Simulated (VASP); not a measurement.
# CaRe2 (Fm-3m) in VASP: notebook

CaRe2 is run at these levels: PBE; tasks: single point.

All numbers are computed with VASP 6.6.1; they aren't measurements. Logs are shortened: lines on timing, memory, paths and dates and some standing lists are left out, and cuts for length are marked.

## (1) The cell of the first run

The structure is cubic, space group Fm-3m (No. 225). Conventional cell: a = 6.063 Å, b = 6.063 Å, c = 6.063 Å, α = 90.00°, β = 90.00°, γ = 90.00°. Ca (site symmetry m-3m) has 8 Re at 2.63 Å within 3.5 Å. Re (site symmetry -43m) has 4 Ca at 2.63 Å and 6 Re at 3.03 Å within 3.5 Å.

## (2) Single point, PBE

Contents of INCAR:

```
PREC     = Accurate       # precision mode
ENCUT    = 520            # plane-wave cutoff, eV
EDIFF    = 1E-6           # SCF threshold, eV
ISMEAR   = 0              # smearing method
SIGMA    = 0.1            # smearing width, eV
LREAL    = F              # projectors in reciprocal space
LASPH    = T              # aspherical terms in the spheres
NELM     = 100            # most SCF steps
ALGO     = Normal         # electronic algorithm
ISIF     = 2              # what is computed and relaxed
LWAVE    = F              # write WAVECAR
LCHARG   = F              # write CHGCAR
GGA      = PE             # functional
NBANDS   = 19             # bands
```

Contents of KPOINTS:

```
Automatic mesh
0
Gamma
  6 6 6
```

Contents of POSCAR:

```
CaRe2
1.0
    0.0000000000      3.0317037914      3.0317037914
    3.0317037914      0.0000000000      3.0317037914
    3.0317037914      3.0317037914      0.0000000000
Ca Re
1 2
Direct
    0.0000000000      0.0000000000      0.0000000000
    0.2500000000      0.2500000000      0.2500000000
    0.7500000000      0.7500000000      0.7500000000
```

Potentials or basis: VASP PAW PBE potentials, release 64 (Ca_sv, Re).

Started as:

```
$ cat potpaw_PBE.64/Ca_sv/POTCAR potpaw_PBE.64/Re/POTCAR > POTCAR
$ mpirun -np 1 vasp_std > vasp.out
```

OUTCAR:

```text
PREC = Accurate
   ENCUT = 520
   EDIFF = 1E-6
   ISMEAR = 0
   LREAL = F
   LASPH = T
   NELM = 100
   ISIF = 2
   GGA = PE

 ion  position               nearest neighbor table
   1  0.000  0.000  0.000-   3 2.63   3 2.63   3 2.63   2 2.63   3 2.63   2 2.63   2 2.63   2 2.63

   2  0.250  0.250  0.250-   1 2.63   1 2.63   1 2.63   1 2.63   3 3.03   3 3.03   3 3.03   3 3.03
                             3 3.03   3 3.03
   3  0.750  0.750  0.750-   1 2.63   1 2.63   1 2.63   1 2.63   2 3.03   2 3.03   2 3.03   2 3.03
                             2 3.03   2 3.03

  LATTYP: Found a face centered cubic cell.
 ALAT       =     6.0634075828

  Lattice vectors:

 A1 = (   0.0000000000,   3.0317037914,   3.0317037914)
 A2 = (   3.0317037914,   0.0000000000,   3.0317037914)
 A3 = (   3.0317037914,   3.0317037914,   0.0000000000)

Analysis of symmetry for initial positions (statically):
=====================================================================
 Subroutine PRICEL returns:
 Original cell was already a primitive cell.

 Routine SETGRP: Setting up the symmetry group for a
 face centered cubic supercell.

 Subroutine GETGRP returns: Found 48 space group operations
 (whereof 48 operations were pure point group operations)
 out of a pool of 48 trial point group operations.

The static configuration has the point symmetry O_h .

Analysis of symmetry for dynamics (positions and initial velocities):
=====================================================================
 Subroutine PRICEL returns:
 Original cell was already a primitive cell.

 Routine SETGRP: Setting up the symmetry group for a
 face centered cubic supercell.

 Subroutine GETGRP returns: Found 48 space group operations
 (whereof 48 operations were pure point group operations)
 out of a pool of 48 trial point group operations.

The dynamic configuration has the point symmetry O_h .

 Subroutine INISYM returns: Found 48 space group operations
 (whereof 48 operations are pure point group operations),
 and found     1 'primitive' translations

----------------------------------------------------------------------------------------

                                     Primitive cell

  volume of cell :      55.7302

  direct lattice vectors                    reciprocal lattice vectors
     0.000000000  3.031703791  3.031703791    -0.164923764  0.164923764  0.164923764
     3.031703791  0.000000000  3.031703791     0.164923764 -0.164923764  0.164923764
     3.031703791  3.031703791  0.000000000     0.164923764  0.164923764 -0.164923764

  length of vectors
     4.287476619  4.287476619  4.287476619     0.285656338  0.285656338  0.285656338

  position of ions in fractional coordinates (direct lattice)
     0.000000000  0.000000000  0.000000000
     0.250000000  0.250000000  0.250000000
     0.750000000  0.750000000  0.750000000

  ion indices of the primitive-cell ions
   primitive index   ion index
                 1           1
                 2           2
                 3           3

----------------------------------------------------------------------------------------

 KPOINTS: Automatic mesh

Automatic generation of k-mesh.
 Grid dimensions read from file:
 generate k-points for:    6    6    6

 Generating k-lattice:

  Cartesian coordinates                     Fractional coordinates (reciprocal lattice)
    -0.027487294  0.027487294  0.027487294     0.166666667  0.000000000  0.000000000
     0.027487294 -0.027487294  0.027487294     0.000000000  0.166666667  0.000000000
     0.027487294  0.027487294 -0.027487294     0.000000000  0.000000000  0.166666667

  Length of vectors
     0.047609390  0.047609390  0.047609390

  Shift w.r.t. Gamma in fractional coordinates (k-lattice)
     0.000000000  0.000000000  0.000000000

 Subroutine IBZKPT returns following result:
 ===========================================

 Found     16 irreducible k-points:

 Following reciprocal coordinates:
            Coordinates               Weight
  0.000000  0.000000  0.000000      1.000000
  0.166667  0.000000  0.000000      8.000000
  0.333333  0.000000  0.000000      8.000000
  0.500000  0.000000  0.000000      4.000000
  0.166667  0.166667  0.000000      6.000000
  0.333333  0.166667  0.000000     24.000000
[... 8 lines left out ...]
 -0.333333  0.333333  0.166667     24.000000
 -0.333333  0.500000  0.166667     12.000000
   k-points           NKPTS =     16   k-points in BZ     NKDIM =     16   number of bands    NBANDS=     19
   number of dos      NEDOS =    301   number of ions     NIONS =      3
   total plane-waves  NPLWV =  32768
   dimension x,y,z NGX =    32 NGY =   32 NGZ =   32
   dimension x,y,z NGXF=    64 NGYF=   64 NGZF=   64
   ions per type =               1   2
   NGX,Y,Z   is equivalent  to a cutoff of  12.41, 12.41, 12.41 a.u.
   NGXF,Y,Z  is equivalent  to a cutoff of  24.82, 24.82, 24.82 a.u.
 SYSTEM =  unknown system
   PREC   = accura    normal or accurate (medium, high low for compatibility)
   ISTART =      0    job   : 0-new  1-cont  2-samecut
   ICHARG =      2    charge: 1-file 2-atom 10-const
   ISPIN  =      1    spin polarized calculation?
   LNONCOLLINEAR =      F non collinear calculations
   LSORBIT =      F    spin-orbit coupling
   LASPH  =      T    aspherical Exc in radial PAW
   ENCUT  =  520.0 eV  38.22 Ry    6.18 a.u.   7.97  7.97  7.97*2*pi/ulx,y,z
   NELM   =    100;   NELMIN=  2; NELMDL= -5     # of ELM steps
   EDIFF  = 0.1E-05   stopping-criterion for ELM
   LREAL  =      F    real-space projection
   EDIFFG = 0.1E-04   stopping-criterion for IOM
   NSW    =      0    number of steps for IOM
   IBRION =     -1    ionic relax: 0-MD 1-quasi-New 2-CG
   NFREE  =      0    steps in history (QN), initial steepest desc. (CG)
   ISIF   =      2    stress and relaxation
   ISYM   =      2    0-nonsym 1-usesym 2-fastsym
   POTIM  = 0.5000    time-step for ionic-motion
   TEBEG  =    0.0;   TEEND  =   0.0 temperature during run
   PSTRESS=    0.0 pullay stress
   NELECT =      24.0000    total number of electrons
   NUPDOWN=      -1.0000    fix difference up-down
   EMIN   =  10.00;   EMAX   =-10.00  energy-range for DOS
   EFERMI =   0.00;   METHOD = LEGACY
   ISMEAR =     0;   SIGMA  =   0.10  broadening in eV -4-tet -1-fermi 0-gaus
   EFERMI_NEDOS =   21; number of points for ismear=-14 and -15
   IALGO  =     38    algorithm
   IMIX   =      4    mixing-type and parameters
     AMIX     =   0.40;   BMIX     =  1.00
     AMIX_MAG =   1.60;   BMIX_MAG =  1.00
  volume/ion in A,a.u.               =      18.58       125.36
  Fermi-wavevector in a.u.,A,eV,Ry     =   1.236275  2.336221 20.794822  1.528376
  Thomas-Fermi vector in A             =   2.370890
   LORBIT       =      0    0 simple, 1 ext, 2 COOP (PROOUT), +10 PAW based schemes
   GGA     = PE    functional components
   LHFCALC =     F    Hartree Fock is set to
   AEXX    =    0.0000 exact exchange contribution
   IVDW    =     0    specifies the selected vdW correction
   LEPSILON=     F    determine dielectric tensor
   LRPA    =     F    only Hartree local field effects (RPA)
 non-spin polarized calculation
 Gauss-broadening in eV      SIGMA  =   0.10
  energy-cutoff  :      520.00
  volume of cell :       55.73
 maximum number of plane-waves:      1524
   NGX = 15   NGY = 15   NGZ = 15

 number of electron      24.0000001 magnetization

 Free energy of the ion-electron system (eV)
  ---------------------------------------------------
  ext. energy  EPLUGINS =         0.00000000
  ---------------------------------------------------
  free energy    TOTEN  =       -18.54462714 eV

  energy without entropy =      -18.51885447  energy(sigma->0) =      -18.53174081

 E-fermi :   4.8907     XC(G=0): -11.7381

 val. band max:        4.8384862631   @ k =  -0.3333   0.1667   0.0000
 cond. band min:       4.8938188934   @ k =   0.5000   0.5000   0.0000
 fundamental gap:      0.0553326304
 Fermi energy:         4.8907316633

 k-point     1 :       0.0000    0.0000    0.0000
  band No.  band energies     occupation
      1     -33.4067      2.00000
      2     -14.8221      2.00000
      3     -14.8221      2.00000
      4     -14.8221      2.00000
      5      -1.4935      2.00000
      6       1.2956      2.00000
[... 11 lines left out ...]
     18       8.5122      0.00000
     19      12.5250      0.00000

 k-point     2 :       0.1667    0.0000    0.0000
  band No.  band energies     occupation
      1     -33.4023      2.00000
      2     -14.8343      2.00000
      3     -14.8156      2.00000
      4     -14.8156      2.00000
      5      -0.9945      2.00000
      6       1.5402      2.00000
[... 11 lines left out ...]
     18       9.7360      0.00000
     19      12.2499      0.00000

 k-point     3 :       0.3333    0.0000    0.0000
  band No.  band energies     occupation
      1     -33.3937      2.00000
      2     -14.8551      2.00000
      3     -14.8023      2.00000
      4     -14.8023      2.00000
      5       0.3031      2.00000
      6       2.2414      2.00000
[... 11 lines left out ...]
     18      10.5593      0.00000
     19      12.1428      0.00000

 k-point     4 :       0.5000    0.0000    0.0000
  band No.  band energies     occupation
      1     -33.3894      2.00000
      2     -14.8637      2.00000
      3     -14.7957      2.00000
      4     -14.7957      2.00000
      5       1.8915      2.00000
      6       1.9681      2.00000
[... 231 lines left out ...]
     18      10.5265      0.00000
     19      11.2742      0.00000

 k-point    15 :      -0.3333    0.3333    0.1667
  band No.  band energies     occupation
      1     -33.3852      2.00000
      2     -14.8456      2.00000
      3     -14.8302      2.00000
      4     -14.7783      2.00000
      5       1.5083      2.00000
      6       1.5779      2.00000
[... 11 lines left out ...]
     18       9.7583      0.00000
     19      11.6019      0.00000

 k-point    16 :      -0.3333    0.5000    0.1667
  band No.  band energies     occupation
      1     -33.3838      2.00000
      2     -14.8786      2.00000
      3     -14.8054      2.00000
      4     -14.7703      2.00000
      5       1.3845      2.00000
      6       1.5212      2.00000
[... 11 lines left out ...]
     18       8.9677      0.00000
     19      10.9873      0.00000

------------------------ aborting loop because EDIFF is reached ----------------------------------------

  FORCE on cell =-STRESS in cart. coord.  units (eV):
  Direction    XX          YY          ZZ          XY          YZ          ZX
  --------------------------------------------------------------------------------------
  -------------------------------------------------------------------------------------
  Total        3.3431517      3.3431517      3.3431517      0.0000000      0.0000000     -0.0000000
  in kB       96.1117256     96.1117256     96.1117256      0.0000000      0.0000000     -0.0000000
  external PRESSURE =      96.1117256 kB  Pullay stress =       0.0000000 kB

 VOLUME and BASIS-vectors are now :
 -----------------------------------------------------------------------------
  energy-cutoff  :      520.00
  volume of cell :       55.73
      direct lattice vectors                 reciprocal lattice vectors
     0.000000000  3.031703791  3.031703791    -0.164923764  0.164923764  0.164923764
     3.031703791  0.000000000  3.031703791     0.164923764 -0.164923764  0.164923764
     3.031703791  3.031703791  0.000000000     0.164923764  0.164923764 -0.164923764

 POSITION                                       TOTAL-FORCE (eV/Angst)
 -----------------------------------------------------------------------------------
      0.00000      0.00000      0.00000        -0.000000     -0.000000      0.000000
      1.51585      1.51585      1.51585        -0.000000      0.000000     -0.000000
      4.54756      4.54756      4.54756         0.000000     -0.000000      0.000000
 -----------------------------------------------------------------------------------
    total drift:                                0.000000     -0.000000      0.000000

  FREE ENERGIE OF THE ION-ELECTRON SYSTEM (eV)
  ---------------------------------------------------
  free  energy   TOTEN  =       -18.5446271438 eV

  energy  without entropy=      -18.5188544734  energy(sigma->0) =      -18.53174081
```

Wall time 10 s (1 thread of Intel Xeon 6975P-C (Granite Rapids), shared host); peak memory 0.18 GiB.

Results:

| Item | Value |
| --- | --- |
| Free energy | -18.5446 eV |
| Pressure | 9.6 GPa |
| Band gap on the k mesh | zero (bands 12 and 13 overlap by 1.72 eV) |

Caveat: the cell stands under pressure; spin-orbit coupling is left out, which moves the levels of the heavy elements.

## (3) Single point, PBE

This run uses another cell than the first one, of 20.26 Å³/atom.

Contents of INCAR:

```
SYSTEM = CaRe2
PREC     = Accurate       ! precision mode
ENCUT    = 520            ! plane-wave cutoff, eV
EDIFF    = 1E-6           ! SCF threshold, eV
ISMEAR   = 0              ! smearing method
SIGMA    = 0.1            ! smearing width, eV
LREAL    = .False.        ! projectors in reciprocal space
LASPH    = .True.         ! aspherical terms in the spheres
NELM     = 60             ! most SCF steps
ALGO     = Normal         ! electronic algorithm
ISIF     = 2              ! what is computed and relaxed
LWAVE    = .False.        ! write WAVECAR
LCHARG   = .False.        ! write CHGCAR
GGA      = PE             ! functional
NBANDS   = 19             ! bands
```

Contents of KPOINTS:

```
regular mesh
0
Gamma
  6 6 6
  0 0 0
```

Contents of POSCAR:

```
CaRe2
1.0
    0.0000000000      3.1205272089      3.1205272089
    3.1205272089      0.0000000000      3.1205272089
    3.1205272089      3.1205272089      0.0000000000
Ca Re
1 2
Direct
    0.0000000000      0.0000000000      0.0000000000
    0.2500000000      0.2500000000      0.2500000000
    0.7500000000      0.7500000000      0.7500000000
```

Potentials or basis: VASP PAW PBE potentials, release 64 (Ca_sv, Re).

Started as:

```
$ cat potpaw_PBE.64/Ca_sv/POTCAR potpaw_PBE.64/Re/POTCAR > POTCAR
$ mpirun -np 1 vasp_std > vasp.out
```

Wall time 14 s (1 thread of Intel Xeon 6975P-C (Granite Rapids), shared host); peak memory 0.2 GiB.

Results (log left out):

```
Free energy            : -18.6874 eV
Pressure               : 0.1 GPa
Band gap on the k mesh : zero (bands 12 and 13 overlap by 1.55 eV)
```

Levels at points of the mesh, in eV from the Fermi level:
```tsv
k point	band 9	band 10	band 11	band 12	band 13	band 14	band 15	band 16
(0.00, 0.00, 0.00)	-1.64	-1.64	0.67	0.67	0.67	2.77	2.77	3.41
(0.50, 0.00, 0.00)	-0.94	-0.94	-0.90	-0.87	-0.87	0.06	0.06	0.17
(0.50, 0.50, 0.00)	-0.69	-0.69	-0.22	0.02	0.02	1.44	2.66	3.41
```

Caveat: spin-orbit coupling is left out, which moves the levels of the heavy elements.

The gap in the log of VASP goes by the Fermi energy; the results here count the filled bands.